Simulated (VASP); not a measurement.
# RaTe (R-3m) in VASP: relaxation of shape and atoms at fixed volume with PBEsol

Aim: the relaxation of shape and atoms at fixed volume of RaTe with PBEsol.

Everything below comes from runs of VASP 6.6.1. Logs are shortened: lines on timing, memory, paths and dates and some standing lists are left out, and cuts for length are marked.

### 1 The cell of the first run

It takes space group R-3m (No. 166, trigonal). Conventional cell: a = 4.993 Å, b = 4.993 Å, c = 12.640 Å, α = 90.00°, β = 90.00°, γ = 120.00°. Ra (site symmetry -3m) has 6 Te at 3.57 Å within 4.7 Å. Te (site symmetry -3m) has 6 Ra at 3.57 Å within 4.7 Å.

### 2 Relaxation of shape and atoms at fixed volume, PBEsol (45.48 Å³/atom)

INCAR reads:

```
PREC     = Accurate       # precision mode
ENCUT    = 600            # plane-wave cutoff, eV
EDIFF    = 1E-6           # SCF threshold, eV
ISMEAR   = 0              # smearing method
SIGMA    = 0.05           # smearing width, eV
LREAL    = False          # projectors in reciprocal space
LASPH    = True           # aspherical terms in the spheres
NELM     = 100            # most SCF steps
ALGO     = Normal         # electronic algorithm
ISIF     = 4              # what is computed and relaxed
LWAVE    = False          # write WAVECAR
LCHARG   = False          # write CHGCAR
GGA      = PS             # functional
IBRION   = 2              # ionic algorithm
NSW      = 60             # ionic steps
EDIFFG   = -0.04          # ionic threshold
```

KPOINTS reads:

```
Automatic mesh
0
Gamma
  6 6 6
```

POSCAR reads:

```
RaTe
1.0
    2.4963547021      1.4412710593      4.2131791344
   -2.4963547021      1.4412710593      4.2131791344
    0.0000000000     -2.8825421185      4.2131791344
Ra Te
1 1
Direct
    0.5000000000      0.5000000000      0.5000000000
    0.0000000000      0.0000000000      0.0000000000
```

Potentials or basis: VASP PAW PBE potentials, release 64 (Ra_sv, Te).

Run with:

```
cat potpaw_PBE.64/Ra_sv/POTCAR potpaw_PBE.64/Te/POTCAR > POTCAR
mpirun -np 1 vasp_std > vasp.out
```

OUTCAR:

```text
PREC = Accurate
   ENCUT = 600
   EDIFF = 1E-6
   ISMEAR = 0
   LREAL = False
   LASPH = True
   NELM = 100
   ISIF = 4
   GGA = PS
   IBRION = 2
   NSW = 60
   EDIFFG = -0.04

 ion  position               nearest neighbor table
   1  0.500  0.500  0.500-   2 3.57   2 3.57   2 3.57   2 3.57   2 3.57   2 3.57
   2  0.000  0.000  0.000-   1 3.57   1 3.57   1 3.57   1 3.57   1 3.57   1 3.57

  LATTYP: Found a trigonal (rhomboedric) cell.
 ALAT       =     5.1048925046
 COS(alpha) =     0.5217341412

  Lattice vectors:

 A1 = (   2.4963547021,   1.4412710593,   4.2131791344)
 A2 = (  -2.4963547021,   1.4412710593,   4.2131791344)
 A3 = (   0.0000000000,  -2.8825421185,   4.2131791344)

Analysis of symmetry for initial positions (statically):
=====================================================================
 Subroutine PRICEL returns:
 Original cell was already a primitive cell.

 Routine SETGRP: Setting up the symmetry group for a
 trigonal (rhombohedral) supercell.

 Subroutine GETGRP returns: Found 12 space group operations
 (whereof 12 operations were pure point group operations)
 out of a pool of 12 trial point group operations.

The static configuration has the point symmetry D_3d.

Analysis of symmetry for dynamics (positions and initial velocities):
=====================================================================
 Subroutine PRICEL returns:
 Original cell was already a primitive cell.

 Routine SETGRP: Setting up the symmetry group for a
 trigonal (rhombohedral) supercell.

 Subroutine GETGRP returns: Found 12 space group operations
 (whereof 12 operations were pure point group operations)
 out of a pool of 12 trial point group operations.

The dynamic configuration has the point symmetry D_3d.

 Subroutine INISYM returns: Found 12 space group operations
 (whereof 12 operations are pure point group operations),
 and found     1 'primitive' translations

----------------------------------------------------------------------------------------

                                     Primitive cell

  volume of cell :      90.9522

  direct lattice vectors                    reciprocal lattice vectors
     2.496354702  1.441271059  4.213179134     0.200292050  0.115638669  0.079116820
    -2.496354702  1.441271059  4.213179134    -0.200292050  0.115638669  0.079116820
[... 105 lines left out ...]
     AMIX_MAG =   1.60;   BMIX_MAG =  1.00
  volume/ion in A,a.u.               =      45.48       306.89
  Fermi-wavevector in a.u.,A,eV,Ry     =   0.917298  1.733442 11.448427  0.841436
  Thomas-Fermi vector in A             =   2.042251
   LORBIT       =      0    0 simple, 1 ext, 2 COOP (PROOUT), +10 PAW based schemes
   GGA     = PS    functional components
   LHFCALC =     F    Hartree Fock is set to
   AEXX    =    0.0000 exact exchange contribution
   IVDW    =     0    specifies the selected vdW correction
   LEPSILON=     F    determine dielectric tensor
   LRPA    =     F    only Hartree local field effects (RPA)
 conjugate gradient relaxation of ions
 non-spin polarized calculation
 Gauss-broadening in eV      SIGMA  =   0.05
  energy-cutoff  :      600.00
  volume of cell :       90.95
 maximum number of plane-waves:      3054
 NGX is ok and might be reduce to    42
   NGX = 21   NGY = 21   NGZ = 21

--------------------------------------- Ionic step        1  -------------------------------------------

 number of electron      16.0000000 magnetization

 Free energy of the ion-electron system (eV)
  ---------------------------------------------------
  ext. energy  EPLUGINS =         0.00000000
  ---------------------------------------------------
  free energy    TOTEN  =        -8.40653813 eV

  energy without entropy =       -8.40653813  energy(sigma->0) =       -8.40653813

------------------------ aborting loop because EDIFF is reached ----------------------------------------

  FORCE on cell =-STRESS in cart. coord.  units (eV):
  Direction    XX          YY          ZZ          XY          YZ          ZX
  --------------------------------------------------------------------------------------
  -------------------------------------------------------------------------------------
  Total        0.1703807      0.1703807     -0.2164583      0.0000000     -0.0000000      0.0000000
  in kB        3.0013579      3.0013579     -3.8130432      0.0000000     -0.0000000      0.0000000
  external PRESSURE =       0.7298909 kB  Pullay stress =       0.0000000 kB
[... 59 lines left out ...]
--------------------------------------- Ionic step        3  -------------------------------------------

 number of electron      15.9999999 magnetization

 Free energy of the ion-electron system (eV)
  ---------------------------------------------------
  ext. energy  EPLUGINS =         0.00000000
  ---------------------------------------------------
  free energy    TOTEN  =        -8.41057955 eV

  energy without entropy =       -8.41057955  energy(sigma->0) =       -8.41057955

 E-fermi :   2.9971     XC(G=0):  -8.4828

 val. band max:        2.7218109463   @ k =   0.0000   0.0000   0.0000
 cond. band min:       4.4185115143   @ k =   0.5000   0.5000   0.0000
 fundamental gap:      1.6967005680
 Fermi energy:         2.9971338380

 k-point     1 :       0.0000    0.0000    0.0000
  band No.  band energies     occupation
      1     -26.0099      2.00000
      2      -7.6986      2.00000
      3      -7.6976      2.00000
      4      -7.6976      2.00000
      5      -6.7069      2.00000
      6       2.7127      2.00000
      7       2.7218      2.00000
      8       2.7218      2.00000
      9       5.0815      0.00000
     10       5.9443      0.00000
     11       5.9693      0.00000
     12       5.9693      0.00000
[... 331 lines left out ...]
 k-point    24 :      -0.3333    0.5000    0.1667
  band No.  band energies     occupation
      1     -25.9983      2.00000
      2      -7.9869      2.00000
      3      -7.9642      2.00000
      4      -7.8704      2.00000
      5      -6.2067      2.00000
      6       1.7152      2.00000
      7       2.0332      2.00000
      8       2.2355      2.00000
      9       5.3891      0.00000
     10       7.3997      0.00000
     11       7.4371      0.00000
     12       8.5196      0.00000

 [... further k-points ...]

------------------------ aborting loop because EDIFF is reached ----------------------------------------

  FORCE on cell =-STRESS in cart. coord.  units (eV):
  Direction    XX          YY          ZZ          XY          YZ          ZX
  --------------------------------------------------------------------------------------
  -------------------------------------------------------------------------------------
  Total        0.0431146      0.0431146      0.0601878      0.0000000      0.0000000      0.0000000
  in kB        0.7594889      0.7594889      1.0602447      0.0000000      0.0000000      0.0000000
  external PRESSURE =       0.8597408 kB  Pullay stress =       0.0000000 kB
[... 17 lines left out ...]
  FREE ENERGIE OF THE ION-ELECTRON SYSTEM (eV)
  ---------------------------------------------------
  free  energy   TOTEN  =        -8.4105795545 eV

  energy  without entropy=       -8.4105795545  energy(sigma->0) =       -8.41057955

 reached required accuracy - stopping structural energy minimisation
```

OSZICAR:

```text
N       E                     dE             d eps       ncg     rms          rms(c)
DAV:   1     0.114393790957E+03    0.11439E+03   -0.63243E+03   768   0.119E+03
DAV:   2     0.243773259518E+01   -0.11196E+03   -0.10578E+03  1076   0.245E+02
DAV:   3    -0.829141002808E+01   -0.10729E+02   -0.10584E+02  1036   0.745E+01
[... 22 lines left out ...]
DAV:   4    -0.841057176431E+01   -0.41607E-04   -0.43044E-04   920   0.144E-01    0.114E-01
DAV:   5    -0.841057485622E+01   -0.30919E-05   -0.56503E-06  1196   0.209E-02    0.960E-02
DAV:   6    -0.841058183343E+01   -0.69772E-05   -0.53950E-05   944   0.592E-02    0.916E-02
DAV:   7    -0.841057987388E+01    0.19595E-05   -0.40175E-06   876   0.148E-02    0.567E-02
DAV:   8    -0.841057955451E+01    0.31938E-06   -0.49999E-07   448   0.633E-03
   3 F= -.84105796E+01 E0= -.84105796E+01  d E =-.404142E-02
```

Wall time 49 s (1 thread of Intel Xeon 6975P-C (Granite Rapids), shared host); peak memory 0.32 GiB.

What came out:

```
Free energy               : -8.4106 eV
Energy gained by relaxing : 2.0 meV/atom
Ionic steps               : 3
Pressure after relaxing   : 0.1 GPa
Band gap on the k mesh    : 1.70 eV (least direct gap 1.90 eV)
```

Step by step:
```csv
step,energy change (eV),largest force (eV/Å),pressure (GPa),volume (Å³)
1,0.0000,0.0000,0.07,90.95
2,-0.0020,0.0000,0.04,90.95
3,-0.0040,0.0000,0.09,90.95
```

Final structure:
```
Ra Te
1.0
     2.52111    1.45556    4.13084
    -2.52111    1.45556    4.13084
     0.00000   -2.91113    4.13084
Ra Te
1 1
Cartesian
  0.0000 0.0000 6.1963
  0.0000 0.0000 0.0000
```

Caveat: the PAW data sets were made with another functional, which shifts forces and pressure a little; spin-orbit coupling is left out, which moves the levels of the heavy elements. A k mesh can miss the band edges.
